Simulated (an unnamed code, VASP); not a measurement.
# One calculation of WSe, two programs

```
W Se
1.0
     0.00000    3.10218    3.10218
     3.10218    0.00000    3.10218
     3.10218    3.10218    0.00000
W Se
1 1
Direct
  0.00000 0.00000 0.00000
  0.25000 0.25000 0.25000
```

Alike in both runs: task relaxation of cell and atoms; functional r2SCAN; k mesh 12 × 12 × 12; occupations gaussian, width 0.1 eV; no spin polarisation; Hubbard terms W d U = 6.2 eV.

|  | VASP | unnamed code |
| --- | --- | --- |
| version | VASP 6.6.1 | unnamed code |
| potentials or method | VASP PAW PBE potentials, release 64 (W_sv, Se) | scalar-relativistic, plane waves, PAW |
| plane-wave cutoff (eV) | 600 | 500 |
| valence electrons in the cell | 20 | 30 |

The unnamed code gave:

| Item | Value |
| --- | --- |
| gap on the k mesh at the Fermi level, each at its own relaxed structure (eV) | 1.49 |
| relaxed volume (Å³/atom) | 28.28 |
| relaxed length of the cell vector where the two differ most in proportion (Å) | 4.309 |

Task: Estimate VASP's values.

Result: gap on the k mesh at the Fermi level, each at its own relaxed structure (eV): 0.29; relaxed volume (Å³/atom): 27.47; relaxed length of the cell vector where the two differ most in proportion (Å): 4.267.

VASP's potentials were made for PBE, not for r2SCAN. The programs project onto different local orbitals, so the same U acts differently, and such runs can settle in different states. VASP's potentials hold 20 valence electrons a cell and the unnamed code's 30, so a difference there can come from the potentials and not from the codes.

Neither program's run includes spin-orbit coupling.

Run times:

- unnamed code: 93 s of wall time on 1 thread of an Intel Xeon Platinum 8488C (Sapphire Rapids), started by `dft run input.yaml --threads 1 --pin off --max-ram 2560MiB --backend cpu --events-out ev --progress --plain --runs-dir out`.

Each run was timed once on a shared host, so it is rough. The unnamed code's time covers its whole relaxation, of 5 steps. The unnamed code was a development build. These times show the scale of the cost.
